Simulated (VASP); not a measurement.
Crystal: HfPb4O.

```
Hf Pb O
1.0
     4.95793    0.00000    0.00000
    -2.47896    4.29369    0.00000
     0.00000    0.00000    6.95679
Hf Pb O
1 4 1
Direct
  0.00000 0.00000 0.00000
  0.33333 0.66667 0.80413
  0.33333 0.66667 0.19587
  0.66667 0.33333 0.19587
  0.66667 0.33333 0.80413
  0.00000 0.00000 0.50000
```

The cell was generated, and may not be a known phase.

| Item | Value |
| --- | --- |
| Program | VASP 6.6.1 |
| Task | relaxation of cell and atoms |
| Functional | PBE |
| Potentials or basis | VASP PAW PBE potentials, release 64 (Hf_pv, Pb_d, O) |
| Cutoff | 600 eV |
| k mesh | 6 × 6 × 4 |
| Occupations | gaussian, width 0.1 eV |
| Spin | no spin polarisation |

At the start: pressure 15.0 GPa; volume 24.68 Å³/atom.

Task: How do energy, volume and symmetry change on relaxing?

Result: Over 17 steps the energy falls by 634.4 meV/atom and the volume is 25.16 Å³/atom (+1.9 %); space group P6/mmm (No. 191, to 0.1 Å) before and after.

The path:
```tsv
step	energy change (eV)	largest force (eV/Å)	pressure (GPa)	volume (Å³)
1	0.0000	3.6392	14.96	148.09
2	-1.6584	0.1656	-5.41	203.14
3	-2.0349	0.8373	-1.76	182.08
4	-2.2767	0.8257	-1.58	176.31
5	-3.0140	0.7568	-0.39	159.51
6	-1.9519	4.1251	16.38	128.13
7	-3.0984	0.9760	0.82	154.58
8	-3.5014	0.2046	4.57	141.09
9	-3.5711	0.4055	4.34	141.14
10	-3.5711	0.4250	4.34	141.14
11	-3.6545	0.3628	2.80	144.04
12	-3.7474	0.2564	-0.28	151.22
13	-3.7494	0.2382	-0.74	152.44
14	-3.7716	0.2142	-0.66	152.23
15	-3.8059	0.0076	-0.29	151.53
16	-3.8059	0.0147	-0.28	151.51
17	-3.8065	0.0088	-0.08	150.98
```

Final structure:
```
Hf Pb O
1.0
     5.41012    0.00000    0.00000
    -2.70506    4.68530    0.00000
     0.00000    0.00000    5.95628
Hf Pb O
1 4 1
Direct
  0.00000 0.00000 0.00000
  0.33333 0.66667 0.74735
  0.33333 0.66667 0.25266
  0.66667 0.33333 0.25266
  0.66667 0.33333 0.74735
  0.00000 0.00000 0.50000
```

The PBE cell relaxation behind this (6 atoms in its input) needed 23 min on one MPI rank of Intel Xeon 6975P-C (Granite Rapids). The command was `mpirun -np 1 vasp_std > vasp.out`. The host was shared, so the time is rough.
